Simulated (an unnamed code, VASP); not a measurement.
TaNbO in VASP and in the unnamed code

```
CELL_PARAMETERS angstrom
-2.61585 2.61585 1.94641
2.61585 -2.61585 1.94641
2.61585 2.61585 -1.94641
ATOMIC_POSITIONS crystal
Ta 0.25000 0.75000 0.50000
Nb 0.50000 0.50000 0.00000
O 0.75000 0.25000 0.50000
```

Alike in both runs: task single point; functional PBE; k mesh 6 × 6 × 6; occupations gaussian, width 0.1 eV; collinear spin.

|  | VASP | unnamed code |
| --- | --- | --- |
| version | VASP 6.6.1 | unnamed code |
| potentials or method | VASP PAW PBE potentials, release 64 (Ta_sv_GW, Nb_sv, O) | scalar-relativistic, plane waves, PAW |
| plane-wave cutoff (eV) | 700 | 420 |
| valence electrons in the cell | 32 | 32 |

|  | VASP | unnamed code | unnamed code less VASP |
| --- | --- | --- | --- |
| gap on the k mesh at the Fermi level (eV) | none | none | - |
| pressure (GPa) | -0.2 | 0.0 | +0.20 |
| traceless stress, the component that is largest in VASP (GPa) | 0.23 | -0.08 | -0.310 |
| net moment per atom (μB) | 0.00 | 0.00 | 0.000 |

A gap of «none» marks a metal or a gap that the smearing closes. The unnamed code's warnings: seeded moment not kept.

Neither program's run includes spin-orbit coupling.

How long it took:

- unnamed code: 11 s of wall time on 1 thread of an Intel Xeon at 2.7 GHz, started by `dft run input.yaml --threads 1 --pin off --max-ram 2560MiB --backend cpu --events-out ev --progress --plain --runs-dir out`.

Each time is that of a single run on a shared host, so it is rough. A run may also have computed things that aren't shown. The unnamed code was a development build.
